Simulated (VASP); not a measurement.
# BeTeS4 (I-4) in VASP: further runs

Runs on BeTeS4. Level: PBE. Tasks: single point, relaxation of cell and atoms.

Everything below comes from runs of VASP 6.6.1. Logs are shortened: lines on timing, memory, paths and dates and some standing lists are left out, and cuts for length are marked.

## (1) The cell of the first run

Symmetry: I-4, No. 82, tetragonal system. Conventional cell: a = 5.762 Å, b = 5.762 Å, c = 9.129 Å, α = 90.00°, β = 90.00°, γ = 90.00°. Be (site symmetry -4) has 4 S at 2.10 Å within 2.8 Å. Within 3.1 Å of Te (site symmetry -4) lie 4 S at 2.36 Å. Within 2.8 Å of S (site symmetry 1) lie 1 Be at 2.10 Å and 1 Te at 2.36 Å.

## (2) Single point, PBE

The input, INCAR:

```
SYSTEM = BeTeS4
ALGO = Normal ; EDIFF = 1E-6
ENCUT = 600 ; GGA = PE
GGA_COMPAT = .FALSE. ; ISIF = 2
ISMEAR = 0 ; LASPH = .TRUE.
LCHARG = .FALSE. ; LREAL = .FALSE.
LWAVE = .FALSE. ; NBANDS = 25
NELM = 120 ; PREC = Accurate
SIGMA = 0.1
```

The input, KPOINTS:

```
k-points
0
G
  4 4 4
  0 0 0
```

The input, POSCAR:

```
BeTeS4
1.0
   -2.8810077095      2.8810077095      4.5643611946
    2.8810077095     -2.8810077095      4.5643611946
    2.8810077095      2.8810077095     -4.5643611946
Be Te S
1 1 4
Direct
    0.2500000000      0.7500000000      0.5000000000
    0.0000000000      0.0000000000      0.0000000000
    0.3586601006      0.8734146863      0.9518121118
    0.9216025745      0.4068479889      0.0481878882
    0.5931520111      0.6413398994      0.5147545857
    0.1265853137      0.0783974255      0.4852454143
```

Potentials or basis: VASP PAW PBE potentials, release 64 (Be, Te, S).

The run is started by

```
$ cat potpaw_PBE.64/Be/POTCAR potpaw_PBE.64/Te/POTCAR potpaw_PBE.64/S/POTCAR > POTCAR
$ mpirun -np 1 vasp_std > vasp.out
```

OUTCAR:

```text
SYSTEM = BeTeS4
   EDIFF = 1E-6
   ENCUT = 600
   GGA = PE
   ISIF = 2
   ISMEAR = 0
   LASPH = .TRUE.
   LREAL = .FALSE.
   NELM = 120
   PREC = Accurate

 ion  position               nearest neighbor table
   1  0.250  0.750  0.500-   5 2.10   4 2.10   6 2.10   3 2.10
   2  0.000  0.000  0.000-   3 2.36   6 2.36   5 2.36   4 2.36
   3  0.359  0.873  0.952-   1 2.10   2 2.36
   4  0.922  0.407  0.048-   1 2.10   2 2.36
   5  0.593  0.641  0.515-   1 2.10   2 2.36
   6  0.127  0.078  0.485-   1 2.10   2 2.36

  LATTYP: Found a body centered tetragonal cell.
 ALAT       =     5.7620154190
 C/A-ratio  =     1.5842932942

  Lattice vectors:

 A1 = (  -2.8810077095,   2.8810077095,   4.5643611946)
 A2 = (   2.8810077095,  -2.8810077095,   4.5643611946)
 A3 = (   2.8810077095,   2.8810077095,  -4.5643611946)

Analysis of symmetry for initial positions (statically):
=====================================================================
 Subroutine PRICEL returns:
 Original cell was already a primitive cell.

 Routine SETGRP: Setting up the symmetry group for a
 body centered tetragonal supercell.

 Subroutine GETGRP returns: Found  4 space group operations
 (whereof  4 operations were pure point group operations)
 out of a pool of 16 trial point group operations.

The static configuration has the point symmetry S_4 .

Analysis of symmetry for dynamics (positions and initial velocities):
=====================================================================
 Subroutine PRICEL returns:
 Original cell was already a primitive cell.

 Routine SETGRP: Setting up the symmetry group for a
 body centered tetragonal supercell.

 Subroutine GETGRP returns: Found  4 space group operations
 (whereof  4 operations were pure point group operations)
 out of a pool of 16 trial point group operations.

The dynamic configuration has the point symmetry S_4 .

 Subroutine INISYM returns: Found  4 space group operations
 (whereof  4 operations are pure point group operations),
 and found     1 'primitive' translations

----------------------------------------------------------------------------------------

                                     Primitive cell

  volume of cell :     151.5405

  direct lattice vectors                    reciprocal lattice vectors
    -2.881007709  2.881007709  4.564361195     0.000000000  0.173550386  0.109544354
     2.881007709 -2.881007709  4.564361195     0.173550386  0.000000000  0.109544354
     2.881007709  2.881007709 -4.564361195     0.173550386  0.173550386  0.000000000

  length of vectors
     6.118317086  6.118317086  6.118317086     0.205230851  0.205230851  0.245437310

  position of ions in fractional coordinates (direct lattice)
     0.250000000  0.750000000  0.500000000
     0.000000000  0.000000000  0.000000000
     0.358660101  0.873414686  0.951812112
     0.921602574  0.406847989  0.048187888
     0.593152011  0.641339899  0.514754586
     0.126585314  0.078397426  0.485245414

  ion indices of the primitive-cell ions
   primitive index   ion index
                 1           1
                 2           2
                 3           3
                 4           4
                 5           5
                 6           6

----------------------------------------------------------------------------------------

 KPOINTS: k-points

Automatic generation of k-mesh.
 Grid dimensions read from file:
 generate k-points for:    4    4    4

 Generating k-lattice:

  Cartesian coordinates                     Fractional coordinates (reciprocal lattice)
     0.000000000  0.043387596  0.027386089     0.250000000  0.000000000  0.000000000
     0.043387596  0.000000000  0.027386089     0.000000000  0.250000000  0.000000000
     0.043387596  0.043387596  0.000000000     0.000000000  0.000000000  0.250000000

  Length of vectors
     0.051307713  0.051307713  0.061359327

  Shift w.r.t. Gamma in fractional coordinates (k-lattice)
     0.000000000  0.000000000  0.000000000

 Subroutine IBZKPT returns following result:
 ===========================================

 Found     14 irreducible k-points:

 Following reciprocal coordinates:
            Coordinates               Weight
  0.000000  0.000000  0.000000      1.000000
  0.250000  0.000000  0.000000      8.000000
  0.500000  0.000000  0.000000      4.000000
  0.250000  0.250000  0.000000      8.000000
  0.500000  0.250000  0.000000      8.000000
 -0.250000  0.500000  0.000000      8.000000
 -0.250000  0.250000  0.000000      4.000000
  0.500000  0.500000  0.000000      2.000000
  0.250000  0.250000  0.250000      2.000000
 -0.250000  0.250000  0.250000      4.000000
  0.500000  0.500000  0.250000      4.000000
 -0.250000  0.500000  0.250000      8.000000
 -0.250000 -0.250000  0.250000      2.000000
  0.500000  0.500000  0.500000      1.000000
   k-points           NKPTS =     14   k-points in BZ     NKDIM =     14   number of bands    NBANDS=     25
   number of dos      NEDOS =    301   number of ions     NIONS =      6
   total plane-waves  NPLWV = 125000
   dimension x,y,z NGX =    50 NGY =   50 NGZ =   50
   dimension x,y,z NGXF=   100 NGYF=  100 NGZF=  100
   ions per type =               1   1   4
   NGX,Y,Z   is equivalent  to a cutoff of  13.59, 13.59, 13.59 a.u.
   NGXF,Y,Z  is equivalent  to a cutoff of  27.17, 27.17, 27.17 a.u.
 SYSTEM =  BeTeS4
   PREC   = accura    normal or accurate (medium, high low for compatibility)
   ISTART =      0    job   : 0-new  1-cont  2-samecut
   ICHARG =      2    charge: 1-file 2-atom 10-const
   ISPIN  =      1    spin polarized calculation?
   LNONCOLLINEAR =      F non collinear calculations
   LSORBIT =      F    spin-orbit coupling
   LASPH  =      T    aspherical Exc in radial PAW
   ENCUT  =  600.0 eV  44.10 Ry    6.64 a.u.  12.22 12.22 12.22*2*pi/ulx,y,z
   NELM   =    120;   NELMIN=  2; NELMDL= -5     # of ELM steps
   EDIFF  = 0.1E-05   stopping-criterion for ELM
   LREAL  =      F    real-space projection
   EDIFFG = 0.1E-04   stopping-criterion for IOM
   NSW    =      0    number of steps for IOM
   IBRION =     -1    ionic relax: 0-MD 1-quasi-New 2-CG
   NFREE  =      0    steps in history (QN), initial steepest desc. (CG)
   ISIF   =      2    stress and relaxation
   ISYM   =      2    0-nonsym 1-usesym 2-fastsym
   POTIM  = 0.5000    time-step for ionic-motion
   TEBEG  =    0.0;   TEEND  =   0.0 temperature during run
   PSTRESS=    0.0 pullay stress
   NELECT =      32.0000    total number of electrons
   NUPDOWN=      -1.0000    fix difference up-down
   EMIN   =  10.00;   EMAX   =-10.00  energy-range for DOS
   EFERMI =   0.00;   METHOD = LEGACY
   ISMEAR =     0;   SIGMA  =   0.10  broadening in eV -4-tet -1-fermi 0-gaus
   EFERMI_NEDOS =   21; number of points for ismear=-14 and -15
   IALGO  =     38    algorithm
   IMIX   =      4    mixing-type and parameters
     AMIX     =   0.40;   BMIX     =  1.00
     AMIX_MAG =   1.60;   BMIX_MAG =  1.00
  volume/ion in A,a.u.               =      25.26       170.44
  Fermi-wavevector in a.u.,A,eV,Ry     =   0.974874  1.842245 12.930699  0.950380
  Thomas-Fermi vector in A             =   2.105369
   LORBIT       =      0    0 simple, 1 ext, 2 COOP (PROOUT), +10 PAW based schemes
   GGA     = PE    functional components
   LHFCALC =     F    Hartree Fock is set to
   AEXX    =    0.0000 exact exchange contribution
   IVDW    =     0    specifies the selected vdW correction
   LEPSILON=     F    determine dielectric tensor
   LRPA    =     F    only Hartree local field effects (RPA)
 non-spin polarized calculation
 Gauss-broadening in eV      SIGMA  =   0.10
  energy-cutoff  :      600.00
  volume of cell :      151.54
 maximum number of plane-waves:      5114
 NGX is ok and might be reduce to    50
   NGX = 25   NGY = 25   NGZ = 25

 number of electron      31.9999999 magnetization

 Free energy of the ion-electron system (eV)
  ---------------------------------------------------
  ext. energy  EPLUGINS =         0.00000000
  ---------------------------------------------------
  free energy    TOTEN  =       -23.66220092 eV

  energy without entropy =      -23.66220092  energy(sigma->0) =      -23.66220092

 E-fermi :   2.4677     XC(G=0):  -8.3469

 val. band max:        1.9834772471   @ k =   0.0000   0.0000   0.0000
 cond. band min:       3.1192381625   @ k =   0.5000   0.5000   0.5000
 fundamental gap:      1.1357609154
 Fermi energy:         2.4677446916

 k-point     1 :       0.0000    0.0000    0.0000
  band No.  band energies     occupation
      1     -12.6564      2.00000
      2      -9.6620      2.00000
      3      -9.6620      2.00000
      4      -9.2632      2.00000
      5      -7.4309      2.00000
      6      -2.9000      2.00000
[... 17 lines left out ...]
     24      10.0126      0.00000
     25      10.0126      0.00000

 k-point     2 :       0.2500    0.0000    0.0000
  band No.  band energies     occupation
      1     -12.5524      2.00000
      2      -9.8921      2.00000
      3      -9.6994      2.00000
      4      -9.4128      2.00000
      5      -7.1320      2.00000
      6      -2.9559      2.00000
[... 17 lines left out ...]
     24       9.6691      0.00000
     25      10.0647      0.00000

 k-point     3 :       0.5000    0.0000    0.0000
  band No.  band energies     occupation
      1     -12.4310      2.00000
      2     -10.1689      2.00000
      3      -9.7180      2.00000
      4      -9.5007      2.00000
      5      -6.8794      2.00000
      6      -2.9662      2.00000
[... 272 lines left out ...]
 k-point    13 :      -0.2500   -0.2500    0.2500
  band No.  band energies     occupation
      1     -12.5089      2.00000
      2      -9.8238      2.00000
      3      -9.7046      2.00000
      4      -9.7046      2.00000
      5      -6.9498      2.00000
      6      -2.5765      2.00000
[... 17 lines left out ...]
     24       9.7745      0.00000
     25       9.7830      0.00000

 k-point    14 :       0.5000    0.5000    0.5000
  band No.  band energies     occupation
      1     -12.3216      2.00000
      2     -10.2980      2.00000
      3      -9.7460      2.00000
      4      -9.7460      2.00000
      5      -6.5953      2.00000
      6      -2.5273      2.00000
[... 17 lines left out ...]
     24       9.7360      0.00000
     25       9.7861      0.00000

------------------------ aborting loop because EDIFF is reached ----------------------------------------

  FORCE on cell =-STRESS in cart. coord.  units (eV):
  Direction    XX          YY          ZZ          XY          YZ          ZX
  --------------------------------------------------------------------------------------
  -------------------------------------------------------------------------------------
  Total       -0.0239092     -0.0239092     -0.2330403      0.0000005     -0.0000000      0.0000000
  in kB       -0.2527821     -0.2527821     -2.4638416      0.0000057     -0.0000000      0.0000000
  external PRESSURE =      -0.9898019 kB  Pullay stress =       0.0000000 kB

 VOLUME and BASIS-vectors are now :
 -----------------------------------------------------------------------------
  energy-cutoff  :      600.00
  volume of cell :      151.54
      direct lattice vectors                 reciprocal lattice vectors
    -2.881007709  2.881007709  4.564361195     0.000000000  0.173550386  0.109544354
     2.881007709 -2.881007709  4.564361195     0.173550386  0.000000000  0.109544354
     2.881007709  2.881007709 -4.564361195     0.173550386  0.173550386  0.000000000

 POSITION                                       TOTAL-FORCE (eV/Angst)
 -----------------------------------------------------------------------------------
      2.88101      0.00000      2.28218         0.000000      0.000000      0.000000
      0.00000      0.00000      0.00000         0.000000      0.000000      0.000000
      4.22519      1.25917      1.27922         0.017919     -0.025542     -0.016357
     -1.34418      1.62184      5.84358        -0.017919      0.025542     -0.016357
      1.62184      1.34418      3.28514         0.025542      0.017919      0.016357
      1.25917      1.53683     -1.27922        -0.025542     -0.017919      0.016357
 -----------------------------------------------------------------------------------
    total drift:                               -0.000001     -0.000000     -0.000000

  FREE ENERGIE OF THE ION-ELECTRON SYSTEM (eV)
  ---------------------------------------------------
  free  energy   TOTEN  =       -23.6622009218 eV

  energy  without entropy=      -23.6622009218  energy(sigma->0) =      -23.66220092
```

Wall time 49 s (1 thread of Intel Xeon 6975P-C (Granite Rapids), shared host); peak memory 0.37 GiB.

Results:

```yaml
Free_energy: -23.6622 eV
Pressure: -0.1 GPa
Largest_force: 0.035 eV/Å
Band_gap_on_the_k_mesh: 1.14 eV (least direct gap 1.32 eV)
```

Forces in eV/Å, atoms in the order of the input:
```
Be   0.000  0.000  0.000
Te   0.000  0.000  0.000
S    0.018 -0.026 -0.016
S   -0.018  0.026 -0.016
S    0.026  0.018  0.016
S   -0.026 -0.018  0.016
```

Stress tensor (GPa, compression positive):
```
-0.03  0.00  0.00
 0.00 -0.03  0.00
 0.00  0.00 -0.25
```

Caveat: spin-orbit coupling is left out, which moves the levels of the heavy elements.

## (3) Relaxation of cell and atoms, PBE

This run uses another cell than the first one, of 21.63 Å³/atom.

The input, INCAR:

```
SYSTEM = BeTeS4
  PREC = Accurate
  ENCUT = 600
  EDIFF = 1E-7
  ISMEAR = 0
  SIGMA = 0.15
  LREAL = .FALSE.
  LASPH = .TRUE.
  NELM = 120
  ALGO = Normal
  ISIF = 3
  LWAVE = .FALSE.
  LCHARG = .FALSE.
  GGA = PE
  IBRION = 2
  NSW = 36
  EDIFFG = -0.08
  GGA_COMPAT = .FALSE.
  NELMIN = 4
```

The input, KPOINTS:

```
Automatic mesh
0
G
  3 3 3
  0 0 0
```

The input, POSCAR:

```
BeTeS4
1.0
   -2.7000000000      2.7000000000      4.4500000000
    2.7000000000     -2.7000000000      4.4500000000
    2.7000000000      2.7000000000     -4.4500000000
Be Te S
1 1 4
Direct
    0.2500000000      0.7500000000      0.5000000000
    0.0000000000      0.0000000000      0.0000000000
    0.3900000000      0.8800000000      0.9700000000
    0.9100000000      0.4200000000      0.0300000000
    0.5800000000      0.6100000000      0.4900000000
    0.1200000000      0.0900000000      0.5100000000
```

Potentials or basis: VASP PAW PBE potentials, release 64 (Be, Te, S).

The run is started by

```
$ cat potpaw_PBE.64/Be/POTCAR potpaw_PBE.64/Te/POTCAR potpaw_PBE.64/S/POTCAR > POTCAR
$ mpirun -np 1 vasp_std > vasp.out
```

Run time: 1.8 min. Hardware: 1 thread of Intel Xeon 6975P-C (Granite Rapids), shared host; peak memory 0.34 GiB.

The run converged. Its results:

| Property | Result |
| --- | --- |
| Free energy | -23.6418 eV |
| Relaxed volume | 24.73 Å³/atom |
| Relaxed cell | a = 6.159 Å, b = 6.159 Å, c = 6.159 Å, α = 125.78°, β = 125.78°, γ = 80.24° |
| Space group after relaxing (to 0.1 Å) | I-4 (No. 82) |
| Energy gained by relaxing | 55.6 meV/atom |
| Ionic steps | 9 |
| Pressure after relaxing | 0.0 GPa |
| Largest force after relaxing | 0.059 eV/Å |
| Band gap on the k mesh | 1.31 eV (least direct gap 1.41 eV) |

Forces in eV/Å, atoms in the order of the input:
```
Be   0.000  0.000  0.000
Te   0.000  0.000  0.000
S   -0.050 -0.014  0.027
S    0.050  0.014  0.027
S    0.014 -0.050 -0.027
S   -0.014  0.050 -0.027
```

Stress tensor (GPa, compression positive):
```
 0.24  0.00  0.00
 0.00  0.24  0.00
 0.00  0.00 -0.46
```

Step by step:
```tsv
step	energy change (eV)	largest force (eV/Å)	pressure (GPa)	volume (Å³)
1	0.0000	0.8040	5.27	129.76
2	-0.1853	0.7573	-1.90	143.57
3	-0.2046	0.6418	-0.44	140.06
4	-0.2698	0.3896	-0.04	140.91
5	-0.3011	0.1939	0.63	141.93
6	-0.3152	0.1978	0.02	144.41
7	-0.3213	0.2179	-0.67	147.57
8	-0.3294	0.1363	-0.37	147.94
9	-0.3333	0.0585	0.01	148.40
```

Final structure:
```cif
data_structure
_symmetry_space_group_name_H-M 'P 1'
_symmetry_Int_Tables_number 1
_cell_length_a 6.1592
_cell_length_b 6.1592
_cell_length_c 6.1592
_cell_angle_alpha 125.783
_cell_angle_beta 125.783
_cell_angle_gamma 80.245
_cell_volume 148.40
loop_
_atom_site_label
_atom_site_type_symbol
_atom_site_fract_x
_atom_site_fract_y
_atom_site_fract_z
_atom_site_occupancy
Be1 Be 0.25000 0.75000 0.50000 1
Te1 Te 0.00000 0.00000 0.00000 1
S1 S 0.36608 0.87497 0.96156 1
S2 S 0.91341 0.40452 0.03844 1
S3 S 0.59548 0.63392 0.50889 1
S4 S 0.12503 0.08659 0.49111 1
```

Levels at points of the mesh, in eV from the valence-band top:
| k point | band 13 | band 14 | band 15 | band 16 | band 17 | band 18 | band 19 | band 20 |
| --- | --- | --- | --- | --- | --- | --- | --- | --- |
| (0.00, 0.00, 0.00) | -1.28 | -0.21 | -0.21 | -0.05 | 1.53 | 2.55 | 3.82 | 3.82 |

Caveat: the k points lie up to 0.43 Å⁻¹ apart in the final cell; spin-orbit coupling is left out, which moves the levels of the heavy elements; an odd mesh through Γ misses points on the zone boundary, where band edges can lie; the relaxation stopped at a loose force limit of 0.08 eV/Å, so its end isn't a converged minimum.
